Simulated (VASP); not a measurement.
# Ta4C3 (Pm-3m) in VASP: single point with PBEsol

Aim: the single point of Ta4C3 with PBEsol.

All numbers are computed with VASP 6.6.1; they aren't measurements. Logs are shortened: lines on timing, memory, paths and dates and some standing lists are left out, and cuts for length are marked.

### Step 1. The cell of the first run

The structure is cubic, space group Pm-3m (No. 221). Conventional cell: a = 4.403 Å, b = 4.403 Å, c = 4.403 Å, α = 90.00°, β = 90.00°, γ = 90.00°. Within 2.9 Å of Ta (site symmetry 4/mmm) lie 4 C at 2.20 Å. Within 2.9 Å of Ta (site symmetry m-3m) lie 6 C at 2.20 Å. C (site symmetry 4/mmm) has 6 Ta at 2.20 Å within 2.9 Å.

### Step 2. Single point, PBEsol

Input file POSCAR:

```
Ta4C3
1.0
    4.4026022057      0.0000000000      0.0000000000
    0.0000000000      4.4026022057      0.0000000000
    0.0000000000      0.0000000000      4.4026022057
Ta C
4 3
Direct
    0.0000000000      0.5000000000      0.5000000000
    0.5000000000      0.0000000000      0.5000000000
    0.5000000000      0.5000000000      0.0000000000
    0.0000000000      0.0000000000      0.0000000000
    0.5000000000      0.0000000000      0.0000000000
    0.0000000000      0.5000000000      0.0000000000
    0.0000000000      0.0000000000      0.5000000000
```

Input file INCAR.step1:

```
SYSTEM = Ta4C3
ALGO = Normal
EDIFF = 1E-7
ENCUT = 520
GGA = PS
ISIF = 2
ISMEAR = 0
LASPH = .True.
LCHARG = .True.
LMAXMIX = 4
LREAL = .False.
LWAVE = .False.
NBANDS = 37
NELM = 100
PREC = Accurate
SIGMA = 0.1
```

Input file KPOINTS.step1:

```
k-points
0
Gamma
  8 8 8
  0 0 0
```

Input file INCAR.step2:

```
SYSTEM = Ta4C3
ALGO = Normal
EDIFF = 1E-7
ENCUT = 520
GGA = PS
ICHARG = 11
ISIF = 2
ISMEAR = -5
LASPH = .True.
LCHARG = .False.
LMAXMIX = 4
LORBIT = 10
LREAL = .False.
LWAVE = .False.
NBANDS = 37
NEDOS = 2001
NELM = 100
PREC = Accurate
SIGMA = 0.1
```

Input file KPOINTS.step2:

```
k-points
0
Gamma
  12 12 12
  0 0 0
```

Potentials or basis: VASP PAW PBE potentials, release 64 (Ta_pv, C).

Run with:

```bash
$ cat potpaw_PBE.64/Ta_pv/POTCAR potpaw_PBE.64/C/POTCAR > POTCAR
$ cp INCAR.step1 INCAR
$ cp KPOINTS.step1 KPOINTS
$ mpirun -np 1 vasp_std > vasp.out
$ cp INCAR.step2 INCAR
$ cp KPOINTS.step2 KPOINTS
$ mpirun -np 1 vasp_std > vasp.out
```

OUTCAR:

```text
SYSTEM = Ta4C3
   EDIFF = 1E-7
   ENCUT = 520
   GGA = PS
   ICHARG = 11
   ISIF = 2
   ISMEAR = -5
   LASPH = .True.
   LORBIT = 10
   LREAL = .False.
   NELM = 100
   PREC = Accurate

 ion  position               nearest neighbor table
   1  0.000  0.500  0.500-   6 2.20   7 2.20   6 2.20   7 2.20   3 3.11   3 3.11   4 3.11   4 3.11
                             2 3.11   4 3.11   2 3.11   4 3.11   2 3.11   3 3.11   3 3.11   2 3.11
   2  0.500  0.000  0.500-   5 2.20   7 2.20   5 2.20   7 2.20   3 3.11   3 3.11   4 3.11   4 3.11
                             1 3.11   3 3.11   3 3.11   1 3.11   4 3.11   1 3.11   4 3.11   1 3.11
   3  0.500  0.500  0.000-   5 2.20   6 2.20   5 2.20   6 2.20   2 3.11   1 3.11   2 3.11   2 3.11
                             4 3.11   4 3.11   2 3.11   1 3.11   4 3.11   1 3.11   1 3.11   4 3.11
   4  0.000  0.000  0.000-   5 2.20   6 2.20   7 2.20   7 2.20   6 2.20   5 2.20   1 3.11   2 3.11
                             1 3.11   1 3.11   3 3.11   2 3.11   1 3.11   2 3.11   3 3.11   3 3.11
   5  0.500  0.000  0.000-   2 2.20   3 2.20   4 2.20   2 2.20   3 2.20   4 2.20
   6  0.000  0.500  0.000-   1 2.20   3 2.20   4 2.20   1 2.20   4 2.20   3 2.20
   7  0.000  0.000  0.500-   1 2.20   2 2.20   4 2.20   4 2.20   1 2.20   2 2.20

  LATTYP: Found a simple cubic cell.
 ALAT       =     4.4026022057

  Lattice vectors:

 A1 = (   4.4026022057,   0.0000000000,   0.0000000000)
 A2 = (   0.0000000000,   4.4026022057,   0.0000000000)
 A3 = (   0.0000000000,   0.0000000000,   4.4026022057)

Analysis of symmetry for initial positions (statically):
=====================================================================
 Subroutine PRICEL returns:
 Original cell was already a primitive cell.

 Routine SETGRP: Setting up the symmetry group for a
 simple cubic supercell.

 Subroutine GETGRP returns: Found 48 space group operations
 (whereof 48 operations were pure point group operations)
 out of a pool of 48 trial point group operations.

The static configuration has the point symmetry O_h .

Analysis of symmetry for dynamics (positions and initial velocities):
=====================================================================
 Subroutine PRICEL returns:
 Original cell was already a primitive cell.

 Routine SETGRP: Setting up the symmetry group for a
 simple cubic supercell.

 Subroutine GETGRP returns: Found 48 space group operations
 (whereof 48 operations were pure point group operations)
 out of a pool of 48 trial point group operations.

The dynamic configuration has the point symmetry O_h .

 Subroutine INISYM returns: Found 48 space group operations
 (whereof 48 operations are pure point group operations),
 and found     1 'primitive' translations

----------------------------------------------------------------------------------------

                                     Primitive cell

  volume of cell :      85.3352

  direct lattice vectors                    reciprocal lattice vectors
     4.402602206  0.000000000  0.000000000     0.227138395  0.000000000  0.000000000
     0.000000000  4.402602206  0.000000000     0.000000000  0.227138395  0.000000000
     0.000000000  0.000000000  4.402602206     0.000000000  0.000000000  0.227138395

  length of vectors
     4.402602206  4.402602206  4.402602206     0.227138395  0.227138395  0.227138395

  position of ions in fractional coordinates (direct lattice)
     0.000000000  0.500000000  0.500000000
     0.500000000  0.000000000  0.500000000
     0.500000000  0.500000000  0.000000000
     0.000000000  0.000000000  0.000000000
     0.500000000  0.000000000  0.000000000
     0.000000000  0.500000000  0.000000000
     0.000000000  0.000000000  0.500000000

  ion indices of the primitive-cell ions
   primitive index   ion index
                 1           1
                 2           2
                 3           3
                 4           4
                 5           5
                 6           6
                 7           7

----------------------------------------------------------------------------------------

 KPOINTS: k-points

Automatic generation of k-mesh.
 Grid dimensions read from file:
 generate k-points for:   12   12   12

 Generating k-lattice:

  Cartesian coordinates                     Fractional coordinates (reciprocal lattice)
     0.018928200  0.000000000  0.000000000     0.083333333  0.000000000  0.000000000
     0.000000000  0.018928200  0.000000000     0.000000000  0.083333333  0.000000000
     0.000000000  0.000000000  0.018928200     0.000000000  0.000000000  0.083333333

  Length of vectors
     0.018928200  0.018928200  0.018928200

  Shift w.r.t. Gamma in fractional coordinates (k-lattice)
     0.000000000  0.000000000  0.000000000

 TETIRR: Found    854 inequivalent tetrahedra from    10368

 Subroutine IBZKPT returns following result:
 ===========================================

 Found     84 irreducible k-points:

 Following reciprocal coordinates:
            Coordinates               Weight
  0.000000  0.000000  0.000000      1.000000
  0.083333  0.000000  0.000000      6.000000
  0.166667  0.000000  0.000000      6.000000
  0.250000  0.000000  0.000000      6.000000
  0.333333  0.000000  0.000000      6.000000
  0.416667  0.000000  0.000000      6.000000
[... 16 lines left out ...]
  0.333333  0.333333  0.000000     12.000000
  0.416667  0.333333  0.000000     24.000000
 [... further k-points ...]
   k-points           NKPTS =     84   k-points in BZ     NKDIM =     84   number of bands    NBANDS=     37
   number of dos      NEDOS =   2001   number of ions     NIONS =      7
   total plane-waves  NPLWV =  46656
   dimension x,y,z NGX =    36 NGY =   36 NGZ =   36
   dimension x,y,z NGXF=    72 NGYF=   72 NGZF=   72
   ions per type =               4   3
   NGX,Y,Z   is equivalent  to a cutoff of  13.59, 13.59, 13.59 a.u.
   NGXF,Y,Z  is equivalent  to a cutoff of  27.19, 27.19, 27.19 a.u.
 SYSTEM =  Ta4C3
   PREC   = accura    normal or accurate (medium, high low for compatibility)
   ISTART =      0    job   : 0-new  1-cont  2-samecut
   ICHARG =     11    charge: 1-file 2-atom 10-const
   ISPIN  =      1    spin polarized calculation?
   LNONCOLLINEAR =      F non collinear calculations
   LSORBIT =      F    spin-orbit coupling
   LASPH  =      T    aspherical Exc in radial PAW
   ENCUT  =  520.0 eV  38.22 Ry    6.18 a.u.   8.19  8.19  8.19*2*pi/ulx,y,z
   NELM   =    100;   NELMIN=  2; NELMDL=  0     # of ELM steps
   EDIFF  = 0.1E-06   stopping-criterion for ELM
   LREAL  =      F    real-space projection
   EDIFFG = 0.1E-05   stopping-criterion for IOM
   NSW    =      0    number of steps for IOM
   IBRION =     -1    ionic relax: 0-MD 1-quasi-New 2-CG
   NFREE  =      0    steps in history (QN), initial steepest desc. (CG)
   ISIF   =      2    stress and relaxation
   ISYM   =      2    0-nonsym 1-usesym 2-fastsym
   POTIM  = 0.5000    time-step for ionic-motion
   TEBEG  =    0.0;   TEEND  =   0.0 temperature during run
   PSTRESS=    0.0 pullay stress
   NELECT =      56.0000    total number of electrons
   NUPDOWN=      -1.0000    fix difference up-down
   EMIN   =  10.00;   EMAX   =-10.00  energy-range for DOS
   EFERMI =   0.00;   METHOD = LEGACY
   ISMEAR =    -5;   SIGMA  =   0.10  broadening in eV -4-tet -1-fermi 0-gaus
   EFERMI_NEDOS =   21; number of points for ismear=-14 and -15
   IALGO  =     38    algorithm
   IMIX   =      4    mixing-type and parameters
     AMIX     =   0.40;   BMIX     =  1.00
     AMIX_MAG =   1.60;   BMIX_MAG =  1.00
  volume/ion in A,a.u.               =      12.19        82.27
  Fermi-wavevector in a.u.,A,eV,Ry     =   1.422639  2.688398 27.536857  2.023902
  Thomas-Fermi vector in A             =   2.543321
   LORBIT       =     10    0 simple, 1 ext, 2 COOP (PROOUT), +10 PAW based schemes
   GGA     = PS    functional components
   LHFCALC =     F    Hartree Fock is set to
   AEXX    =    0.0000 exact exchange contribution
   IVDW    =     0    specifies the selected vdW correction
   LEPSILON=     F    determine dielectric tensor
   LRPA    =     F    only Hartree local field effects (RPA)
 non-spin polarized calculation
 Fermi weights with tetrahedron method with Bloechl corrections
  energy-cutoff  :      520.00
  volume of cell :       85.34
 maximum number of plane-waves:      2325
 NGX is ok and might be reduce to    36

 number of electron      56.0000020 magnetization

 Free energy of the ion-electron system (eV)
  ---------------------------------------------------
  ext. energy  EPLUGINS =         0.00000000
  ---------------------------------------------------
  free energy    TOTEN  =       -82.75519695 eV

  energy without entropy =      -82.75519695  energy(sigma->0) =      -82.75519695

 E-fermi :   7.1456     XC(G=0): -13.1099

 val. band max:        7.1872429552   @ k =   0.3333   0.2500   0.1667
 cond. band min:       7.1048616139   @ k =   0.0833   0.0000   0.0000
 fundamental gap:     -0.0823813413
 Fermi energy:         7.1456245553

 k-point     1 :       0.0000    0.0000    0.0000
  band No.  band energies     occupation
      1     -28.0177      2.00000
      2     -28.0177      2.00000
      3     -28.0177      2.00000
      4     -27.3860      2.00000
      5     -27.3860      2.00000
      6     -27.3860      2.00000
[... 29 lines left out ...]
     36      11.0136      0.00000
     37      11.9655      0.00000

 k-point     2 :       0.0833    0.0000    0.0000
  band No.  band energies     occupation
      1     -28.0136      2.00000
      2     -28.0136      2.00000
      3     -28.0115      2.00000
      4     -27.3869      2.00000
      5     -27.3860      2.00000
      6     -27.3860      2.00000
[... 29 lines left out ...]
     36      11.1930      0.00000
     37      11.9854      0.00000

 k-point     3 :       0.1667    0.0000    0.0000
  band No.  band energies     occupation
      1     -28.0023      2.00000
      2     -28.0023      2.00000
      3     -27.9942      2.00000
      4     -27.3893      2.00000
      5     -27.3875      2.00000
      6     -27.3875      2.00000
[... 29 lines left out ...]
     36      11.7179      0.00000
     37      11.7951      0.00000

 k-point     4 :       0.2500    0.0000    0.0000
  band No.  band energies     occupation
      1     -27.9862      2.00000
      2     -27.9862      2.00000
      3     -27.9692      2.00000
      4     -27.3939      2.00000
      5     -27.3939      2.00000
      6     -27.3928      2.00000
[... 29 lines left out ...]
     36      11.2369      0.00000
     37      11.8211      0.00000
[... 683 lines left out ...]
      1     -27.9778      2.00000
      2     -27.9606      2.00000
      3     -27.9256      2.00000
      4     -27.5232      2.00000
      5     -27.3858      2.00000
      6     -27.3541      2.00000
[... 29 lines left out ...]
     36      11.0298      0.00000
     37      11.1847      0.00000

 k-point    23 :       0.3333    0.3333    0.0000
  band No.  band energies     occupation
      1     -27.9998      2.00000
      2     -27.9558      2.00000
      3     -27.9274      2.00000
      4     -27.5391      2.00000
      5     -27.3647      2.00000
      6     -27.3452      2.00000
[... 29 lines left out ...]
     36      11.0240      0.00000
     37      11.6606      0.00000

 k-point    24 :       0.4167    0.3333    0.0000
  band No.  band energies     occupation
      1     -27.9963      2.00000
      2     -27.9706      2.00000
      3     -27.9163      2.00000
      4     -27.5579      2.00000
      5     -27.3642      2.00000
      6     -27.3326      2.00000
[... 29 lines left out ...]
     36      10.9620      0.00000
     37      11.5297      0.00000

 [... further k-points ...]
[... 5 lines left out ...]
  --------------------------------------------------------------------------------------
  -------------------------------------------------------------------------------------
  Total        0.3191402      0.3191402      0.3191402      0.0000000      0.0000000      0.0000000
  in kB        5.9918896      5.9918896      5.9918896      0.0000000      0.0000000      0.0000000
  external PRESSURE =       5.9918896 kB  Pullay stress =       0.0000000 kB

 VOLUME and BASIS-vectors are now :
 -----------------------------------------------------------------------------
  energy-cutoff  :      520.00
  volume of cell :       85.34
      direct lattice vectors                 reciprocal lattice vectors
     4.402602206  0.000000000  0.000000000     0.227138395  0.000000000  0.000000000
     0.000000000  4.402602206  0.000000000     0.000000000  0.227138395  0.000000000
     0.000000000  0.000000000  4.402602206     0.000000000  0.000000000  0.227138395

 POSITION                                       TOTAL-FORCE (eV/Angst)
 -----------------------------------------------------------------------------------
      0.00000      2.20130      2.20130         0.000000      0.000000      0.000000
      2.20130      0.00000      2.20130         0.000000      0.000000      0.000000
      2.20130      2.20130      0.00000         0.000000      0.000000      0.000000
      0.00000      0.00000      0.00000         0.000000      0.000000      0.000000
      2.20130      0.00000      0.00000         0.000000      0.000000      0.000000
      0.00000      2.20130      0.00000         0.000000      0.000000      0.000000
      0.00000      0.00000      2.20130         0.000000      0.000000      0.000000
 -----------------------------------------------------------------------------------
    total drift:                                0.000000      0.000000      0.000000

  FREE ENERGIE OF THE ION-ELECTRON SYSTEM (eV)
  ---------------------------------------------------
  free  energy   TOTEN  =       -82.7551969508 eV

  energy  without entropy=      -82.7551969508  energy(sigma->0) =      -82.75519695

 total charge

# of ion       s       p       d       tot
------------------------------------------
    1        0.309   6.247   2.403   8.958
    2        0.309   6.247   2.403   8.958
    3        0.309   6.247   2.403   8.958
    4        0.312   6.297   2.398   9.007
    5        0.869   1.585   0.000   2.454
    6        0.869   1.585   0.000   2.454
    7        0.869   1.585   0.000   2.454
--------------------------------------------------
tot          3.845  29.794   9.606  43.245
```

It took 2.3 min on 1 thread of Intel Xeon 8481C, shared host; peak memory 0.34 GiB.

Results:

- Valence electrons inside the program's atomic spheres: Ta 8.96, 9.01 (each value once); C 2.45

Caveat: the PAW data sets were made with another functional, which shifts forces and pressure a little; spin-orbit coupling is left out, which moves the levels of the heavy elements.
